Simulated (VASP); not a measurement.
# YSi11O23 (a cell with a defect) in VASP: a series of runs

Runs on YSi11O23 (a cell with a defect). Level: PBE. Tasks: single point.

Program: VASP 6.6.1. These are calculated values, not measurements. Logs are shortened: lines on timing, memory, paths and dates and some standing lists are left out, and cuts for length are marked.

### Step 1. The cell of the first run

The cell holds a defect, 35 atoms: a = 7.454 Å, b = 7.454 Å, c = 10.042 Å, α = 70.32°, β = 70.32°, γ = 71.37°.

### Step 2. Single point, PBE

INCAR

```
  PREC = Accurate
  ENCUT = 520
  EDIFF = 1E-6
  ISMEAR = -1
  SIGMA = 0.01
  LREAL = Auto
  LASPH = T
  NELM = 120
  ALGO = Normal
  ISIF = 2
  LWAVE = F
  LCHARG = T
  GGA = PE
  LELF = T
  LVHAR = T
  NELECT = 192.0
  NBANDS = 120
  GGA_COMPAT = F
```

KPOINTS

```
Automatic mesh
0
Gamma
  1 1 1
  0.25 0.25 0.25
```

POSCAR

```
YSi11O23
1.0
   -2.5104095100      4.3481568300      5.5092742100
    5.0208190300      0.0000000000      5.5092742100
    5.0208190300      8.6963136500      0.0000000000
Si O Y
11 23 1
Direct
    0.4040192362      0.9045665639      0.0633047543
    0.9126939411      0.4346889839      0.2671125605
    0.0050127382      0.0024406937      0.2667867008
    0.4947566404      0.5109605900      0.0062131539
    0.0840833328      0.5740723265      0.4443576483
    0.5984813455      0.0758045692      0.2082971386
    0.3950840822      0.9477617661      0.5417322373
    0.9028502789      0.4556181354      0.7632449404
   -0.0042489569      0.0155141432      0.7644425441
    0.1034839554      0.5857658178      0.9328444050
    0.6360298786     -0.1186887749      0.7578226367
    0.0614377253      0.5069093710      0.3144677440
    0.5557220490      0.9480125056      0.1241663331
    0.0734369972      0.8093905431      0.3912265077
    0.5881303259      0.3008951270      0.0985813232
    0.1820405697      0.0209582206      0.1158581779
    0.6892747246      0.5197200987      0.3409029984
    0.2726439839      0.4423298674      0.5000381051
    0.8192724100      0.9858757131      0.2252745420
    0.4236863455      0.6685658770      0.1005479285
    0.9575207376      0.1943972389      0.3248376011
    0.4434262615      0.0677570437      0.3687937443
    0.9629494324      0.5006277454      0.0874512902
    0.0650212184      0.5058476257      0.8112723194
    0.5613618961      0.9727639574      0.6102620778
    0.0604498555      0.8254065775      0.8934113764
    0.1767035959      0.0589414184      0.6241039906
    0.6770704307      0.6093674429      0.8438709639
    0.3376195142      0.4998859037      0.9312354325
    0.8326196866      0.9555886372      0.7197383023
    0.4122426266      0.7184023118      0.5845840677
    0.8936677907      0.2245620823      0.8168935227
    0.4672886368     -0.0277811976      0.8831495771
    0.8918865275      0.5445803642      0.5941454864
    0.5166004811      0.4429297217      0.5482354112
```

Potentials or basis: VASP PAW PBE potentials, release 64 (Si, O, Y_sv).

Run with:

```sh
> cat potpaw_PBE.64/Si/POTCAR potpaw_PBE.64/O/POTCAR potpaw_PBE.64/Y_sv/POTCAR > POTCAR
> mpirun -np 1 vasp_std > vasp.out
```

OUTCAR:

```text
PREC = Accurate
   ENCUT = 520
   EDIFF = 1E-6
   ISMEAR = -1
   LREAL = Auto
   LASPH = T
   NELM = 120
   ISIF = 2
   GGA = PE
   NELECT = 192.0

 ion  position               nearest neighbor table
   1  0.404  0.905  0.063-  16 1.60  13 1.61  20 1.64  33 1.65   4 3.00  11 3.00   3 3.01   6 3.12

   2  0.913  0.435  0.267-  17 1.59  12 1.63  23 1.64  21 1.64   3 3.07   5 3.08  10 3.13  35 3.33

   3  0.005  0.002  0.267-  21 1.62  19 1.62  14 1.63  16 1.64   1 3.01   5 3.06   2 3.07   6 3.12
[... 13 lines left out ...]
  13  0.556  0.948  0.124-   1 1.61   6 1.62
  14  0.073  0.809  0.391-   3 1.63   5 1.64
  15  0.588  0.301  0.099-   4 1.60   6 1.66
  16  0.182  0.021  0.116-   1 1.60   3 1.64
  17  0.689  0.520  0.341-   2 1.59  35 2.04
[... 8 lines left out ...]
  26  0.060  0.825  0.893-   9 1.63  10 1.64
  27  0.177  0.059  0.624-   9 1.61   7 1.65
  28  0.677  0.609  0.844-   8 1.81   4 1.84  11 1.88
  29  0.338  0.500  0.931-   4 1.63  10 1.65
  30  0.833  0.956  0.720-  11 1.61   9 1.65
  31  0.412  0.718  0.585-   7 1.59  35 2.06
  32  0.894  0.225  0.817-   8 1.64   9 1.68
  33  0.467  0.972  0.883-  11 1.61   1 1.65
  34  0.892  0.545  0.594-   8 1.62   5 1.70
  35  0.517  0.443  0.548-  18 2.03  17 2.04  31 2.06   2 3.33   5 3.46   7 3.56

  LATTYP: Found a base centered monoclinic cell.
 ALAT       =    12.1085520629
 B/A-ratio  =     0.7181959996
 C/A-ratio  =     0.8293013073
 COS(beta)  =    -0.4146506542

  Lattice vectors:

 A1 = (   2.5104095100,  -4.3481568300,  -5.5092742100)
 A2 = (  -5.0208190300,   0.0000000000,  -5.5092742100)
 A3 = (   5.0208190300,   8.6963136500,   0.0000000000)

Analysis of symmetry for initial positions (statically):
=====================================================================
 Subroutine PRICEL returns:
 Original cell was already a primitive cell.

 Routine SETGRP: Setting up the symmetry group for a
 base centered monoclinic supercell.

 Subroutine GETGRP returns: Found  1 space group operations
 (whereof  1 operations were pure point group operations)
 out of a pool of  4 trial point group operations.

The static configuration has the point symmetry C_1 .

Analysis of symmetry for dynamics (positions and initial velocities):
=====================================================================
 Subroutine PRICEL returns:
 Original cell was already a primitive cell.

 Routine SETGRP: Setting up the symmetry group for a
[... 150 lines left out ...]
   EDIFFG = 0.1E-04   stopping-criterion for IOM
   NSW    =      0    number of steps for IOM
   IBRION =     -1    ionic relax: 0-MD 1-quasi-New 2-CG
   NFREE  =      0    steps in history (QN), initial steepest desc. (CG)
   ISIF   =      2    stress and relaxation
   ISYM   =      2    0-nonsym 1-usesym 2-fastsym
   POTIM  = 0.5000    time-step for ionic-motion
   TEBEG  =    0.0;   TEEND  =   0.0 temperature during run
   PSTRESS=    0.0 pullay stress
   NELECT =     192.0000    total number of electrons
   NUPDOWN=      -1.0000    fix difference up-down
   EMIN   =  10.00;   EMAX   =-10.00  energy-range for DOS
   EFERMI =   0.00;   METHOD = LEGACY
   ISMEAR =    -1;   SIGMA  =   0.01  broadening in eV -4-tet -1-fermi 0-gaus
   EFERMI_NEDOS =   21; number of points for ismear=-14 and -15
   IALGO  =     38    algorithm
   IMIX   =      4    mixing-type and parameters
     AMIX     =   0.40;   BMIX     =  1.00
     AMIX_MAG =   1.60;   BMIX_MAG =  1.00
  volume/ion in A,a.u.               =      13.75        92.76
  Fermi-wavevector in a.u.,A,eV,Ry     =   1.205306  2.277697 19.766023  1.452762
  Thomas-Fermi vector in A             =   2.341006
   LORBIT       =      0    0 simple, 1 ext, 2 COOP (PROOUT), +10 PAW based schemes
   GGA     = PE    functional components
   LHFCALC =     F    Hartree Fock is set to
   AEXX    =    0.0000 exact exchange contribution
   IVDW    =     0    specifies the selected vdW correction
   LEPSILON=     F    determine dielectric tensor
   LRPA    =     F    only Hartree local field effects (RPA)
 non-spin polarized calculation
  energy-cutoff  :      520.00
  volume of cell :      481.10
 maximum number of plane-waves:     12934
 NGX is ok and might be reduce to    56
   NGX = 27   NGY = 27   NGZ = 37

 number of electron     191.9999983 magnetization

 Free energy of the ion-electron system (eV)
  ---------------------------------------------------
  ext. energy  EPLUGINS =         0.00000000
  ---------------------------------------------------
  free energy    TOTEN  =      -279.28198801 eV

  energy without entropy =     -279.28198801  energy(sigma->0) =     -279.28198801

 E-fermi :   1.7076     XC(G=0):  -8.8831

 val. band max:        1.3526561454   @ k =   0.2500   0.2500   0.2500
 cond. band min:       5.5824043248   @ k =   0.2500   0.2500   0.2500
 fundamental gap:      4.2297481794
 Fermi energy:         1.7075767141

 k-point     1 :       0.2500    0.2500    0.2500
  band No.  band energies     occupation
      1     -38.5765      2.00000
      2     -19.1546      2.00000
      3     -19.0865      2.00000
      4     -19.0237      2.00000
      5     -18.9852      2.00000
      6     -18.3946      2.00000
[... 100 lines left out ...]
    107       8.8140      0.00000
    108       8.9831      0.00000
 [bands above 108 left out]

------------------------ aborting loop because EDIFF is reached ----------------------------------------

  FORCE on cell =-STRESS in cart. coord.  units (eV):
  Direction    XX          YY          ZZ          XY          YZ          ZX
  --------------------------------------------------------------------------------------
  -------------------------------------------------------------------------------------
  Total       -7.9675194     -9.5391023    -11.3928636      1.4231591      4.5534199     -5.2329440
  in kB      -26.5338068    -31.7675661    -37.9410490      4.7394712     15.1640124    -17.4269955
  external PRESSURE =     -32.0808073 kB  Pullay stress =       0.0000000 kB

 VOLUME and BASIS-vectors are now :
 -----------------------------------------------------------------------------
  energy-cutoff  :      520.00
  volume of cell :      481.10
      direct lattice vectors                 reciprocal lattice vectors
    -2.510409510  4.348156830  5.509274210    -0.099585346  0.057495626  0.090756056
     5.020819030  0.000000000  5.509274210     0.099585346 -0.057495626  0.090756056
     5.020819030  8.696313650  0.000000000     0.049792673  0.086243439 -0.045378028

 POSITION                                       TOTAL-FORCE (eV/Angst)
 -----------------------------------------------------------------------------------
      3.84525      2.30726      7.20936        -0.004896     -0.000871      0.019142
      1.23238      6.29143      7.42310        -0.047941     -0.013611      0.021183
      1.33916      2.34186      0.04106        -0.000279     -0.007571     -0.008322
      1.35459      2.20531      5.54077        -0.033059      0.013464     -0.003196
      4.90227      4.22988      3.62596         0.013443     -0.027090      0.000041
     -0.07601      4.41371      3.71483        -0.010454     -0.018707      0.023434
[... 27 lines left out ...]
      3.47834      9.04494      7.91389        -0.013307     -0.049501      0.014984
      3.67958      7.01389      5.28632         0.008010      0.029690     -0.023830
 -----------------------------------------------------------------------------------
    total drift:                                0.017138      0.007097      0.019881

  FREE ENERGIE OF THE ION-ELECTRON SYSTEM (eV)
  ---------------------------------------------------
  free  energy   TOTEN  =      -279.2819880082 eV

  energy  without entropy=     -279.2819880082  energy(sigma->0) =     -279.28198801
```

OSZICAR:

```text
N       E                     dE             d eps       ncg     rms          rms(c)
DAV:   1     0.128364945966E+04    0.12836E+04   -0.10047E+05   248   0.148E+03
DAV:   2    -0.206361499041E+03   -0.14900E+04   -0.14551E+04   288   0.346E+02
DAV:   3    -0.315324507704E+03   -0.10896E+03   -0.10839E+03   296   0.986E+01
DAV:   4    -0.317861451715E+03   -0.25369E+01   -0.25302E+01   352   0.139E+01
DAV:   5    -0.317910215381E+03   -0.48764E-01   -0.48753E-01   352   0.170E+00    0.604E+01
DAV:   6    -0.279225236855E+03    0.38685E+02   -0.16797E+02   272   0.378E+01    0.362E+01
DAV:   7    -0.279421254770E+03   -0.19602E+00   -0.86971E+00   312   0.849E+00    0.174E+01
DAV:   8    -0.279323987642E+03    0.97267E-01   -0.18731E+00   296   0.478E+00    0.437E+00
DAV:   9    -0.279271880479E+03    0.52107E-01   -0.43652E-01   328   0.267E+00    0.115E+00
DAV:  10    -0.279281782658E+03   -0.99022E-02   -0.80770E-02   288   0.943E-01    0.649E-01
DAV:  11    -0.279281619566E+03    0.16309E-03   -0.11423E-02   320   0.471E-01    0.351E-01
DAV:  12    -0.279281990785E+03   -0.37122E-03   -0.33746E-03   280   0.356E-01    0.971E-02
DAV:  13    -0.279282004727E+03   -0.13943E-04   -0.20540E-03   320   0.221E-01    0.735E-02
DAV:  14    -0.279282008535E+03   -0.38081E-05   -0.40063E-04   280   0.787E-02    0.465E-02
DAV:  15    -0.279281993532E+03    0.15003E-04   -0.31026E-05   288   0.263E-02    0.329E-02
DAV:  16    -0.279281988769E+03    0.47633E-05   -0.60752E-05   280   0.260E-02    0.126E-02
DAV:  17    -0.279281988008E+03    0.76057E-06   -0.75910E-06   288   0.138E-02
   1 F= -.27928199E+03 E0= -.27928199E+03  d E =-.322857E-15
```

Run time: 2.6 min. Hardware: 1 thread of Intel Xeon 8259CL, shared host; peak memory 0.55 GiB.

What came out:

- Free energy: -279.2820 eV
- Largest force: 0.092 eV/Å

Forces in eV/Å, atoms in the order of the input:
```
Si  -0.005 -0.001  0.019
Si  -0.048 -0.014  0.021
Si   0.000 -0.008 -0.008
Si  -0.033  0.013 -0.003
Si   0.013 -0.027  0.000
Si  -0.010 -0.019  0.023
Si   0.056 -0.029  0.067
Si   0.011  0.031 -0.017
Si   0.043 -0.017 -0.004
Si  -0.036 -0.012  0.010
Si  -0.029 -0.006  0.014
O    0.001 -0.006 -0.001
O    0.012 -0.008 -0.002
O   -0.004 -0.004 -0.004
O   -0.011  0.020 -0.030
O    0.016  0.009 -0.004
O    0.050 -0.020 -0.019
O   -0.030  0.050  0.005
O    0.010  0.020  0.014
O    0.018 -0.010  0.015
O    0.011 -0.008  0.010
O   -0.015  0.005 -0.002
O    0.014  0.030 -0.016
O    0.020  0.013  0.006
O   -0.007 -0.051 -0.025
O   -0.006  0.004 -0.006
O   -0.020  0.007  0.010
O    0.014  0.003  0.002
O    0.011 -0.016 -0.007
O    0.005  0.028  0.014
O   -0.045  0.024 -0.046
O   -0.017 -0.003 -0.009
O    0.017  0.023 -0.016
O   -0.013 -0.050  0.015
Y    0.008  0.030 -0.024
```

Caveat: the k points lie up to 0.92 Å⁻¹ apart, too coarse for converged energies, forces and pressures; the cell carries a net charge on a neutralising background, which shifts energy and pressure; the cell is charged against a uniform background, so pressure and absolute levels hang on convention.

### Step 3. Single point, PBE

INCAR

```
SYSTEM = YSi11O23
  PREC = Accurate
  ENCUT = 520
  EDIFF = 1E-6
  ISMEAR = -1
  SIGMA = 0.01
  LREAL = Auto
  LASPH = .True.
  NELM = 120
  ALGO = Normal
  ISIF = 2
  LWAVE = .False.
  LCHARG = .True.
  GGA = PE
  LELF = .True.
  LVHAR = .True.
  NBANDS = 120
  NELECT = 192.0
  GGA_COMPAT = .False.
```

KPOINTS is that of step 2.

POSCAR

```
YSi11O23
1.0
   -2.5104095100      4.3481568300      5.5092742100
    5.0208190300      0.0000000000      5.5092742100
    5.0208190300      8.6963136500      0.0000000000
Si O Y
11 23 1
Direct
    0.4135971258      0.9182804901      0.0379902158
    0.9812444135      0.3985981411      0.2973758199
    0.0193184712     -0.0370598281      0.2769976285
    0.5018003043      0.5075927279     -0.0233248740
    0.1623549855      0.5194141290      0.4758891212
    0.5993820327      0.0852812925      0.1978265723
    0.3451656161      0.9683767353      0.5147402623
    0.9082092976      0.3982562595      0.7925335742
   -0.0493021784      0.0178130941      0.7458687514
    0.0700207125      0.5813930424      0.9524199901
    0.5277588629      0.0699926511      0.7045223922
    0.1563478558      0.4271221036      0.3503494843
    0.5608293222      0.9678433630      0.1007954850
    0.0883361791      0.7637822345      0.4026105291
    0.5685650986      0.3142820450      0.0996496697
    0.1873523659     -0.0499271859      0.1237675611
    0.7715948686      0.4796180384      0.3962233471
    0.3555164950      0.3921647499      0.5507987311
    0.8093351855      0.9894284306      0.2408293640
    0.5038293247      0.6967235518      0.0199126995
    1.0134354323      0.1636971178      0.3120079280
    0.4248683635      0.0823327475      0.3478802451
    0.9874570375      0.5331909972      0.1271017793
    0.0209628249      0.4338734937      0.8884173985
    0.5043875919      0.9600465046      0.6055503354
   -0.0203024485      0.7992734775      0.8535969986
    0.1242202925      0.0650607198      0.5996477239
    0.6694446688      0.5007951403      0.8182928856
    0.3098708468      0.5385966322      0.9191381869
    0.7445355686      1.0959123041      0.6802523253
    0.3616589913      0.7447268533      0.5385644050
    0.9219606614      0.1638899919      0.8428154444
    0.4042920392      0.0639611102      0.8681311544
    0.9674210281      0.4866234965      0.6167369146
    0.5779985832      0.5062161014      0.5889389135
```

Potentials or basis: VASP PAW PBE potentials, release 64 (Si, O, Y_sv).

Run with:

```sh
> cat potpaw_PBE.64/Si/POTCAR potpaw_PBE.64/O/POTCAR potpaw_PBE.64/Y_sv/POTCAR > POTCAR
> mpirun -np 1 vasp_std > vasp.out
```

It took 2.8 min on 1 thread of Intel Xeon 8259CL, shared host; peak memory 0.55 GiB.

The run converged. Its results:

* Free energy: -277.2163 eV
* Largest force: 0.102 eV/Å

Forces in eV/Å, atoms in the order of the input:
```
Si  -0.012 -0.015  0.018
Si  -0.054 -0.019  0.020
Si   0.010 -0.012 -0.018
Si   0.012  0.010 -0.003
Si   0.026 -0.019  0.023
Si  -0.016 -0.007  0.013
Si   0.063 -0.040  0.064
Si   0.010  0.034 -0.001
Si   0.016 -0.041 -0.042
Si  -0.002 -0.034  0.004
Si   0.030 -0.023  0.075
O   -0.002 -0.016 -0.005
O    0.023  0.004  0.005
O   -0.004 -0.002 -0.009
O   -0.021 -0.002 -0.013
O    0.002  0.009 -0.018
O    0.046  0.005 -0.029
O   -0.024  0.049 -0.001
O    0.006  0.010  0.013
O    0.001 -0.020 -0.001
O    0.009 -0.007  0.018
O    0.012  0.018  0.006
O   -0.006  0.036 -0.018
O    0.012 -0.016  0.014
O   -0.022 -0.054 -0.053
O   -0.023  0.021 -0.004
O   -0.034  0.012  0.007
O   -0.003 -0.012  0.000
O    0.008  0.007  0.002
O   -0.017  0.049  0.029
O   -0.074  0.002 -0.071
O    0.017 -0.001  0.002
O    0.026  0.047 -0.017
O   -0.006 -0.010  0.003
Y   -0.009  0.039 -0.013
```

Levels at points of the mesh, in eV from the Fermi level:
| k point | band 92 | band 93 | band 94 | band 95 | band 96 | band 97 | band 98 | band 99 | band 100 | band 101 |
| --- | --- | --- | --- | --- | --- | --- | --- | --- | --- | --- |
| (0.25, 0.25, 0.25) | -0.87 | -0.70 | -0.58 | -0.41 | -0.27 | 2.48 | 4.92 | 5.54 | 5.77 | 5.96 |

Caveat: the k points lie up to 0.92 Å⁻¹ apart, too coarse for converged energies, forces and pressures; the cell carries a net charge on a neutralising background, which shifts energy and pressure; the cell is charged against a uniform background, so pressure and absolute levels hang on convention.
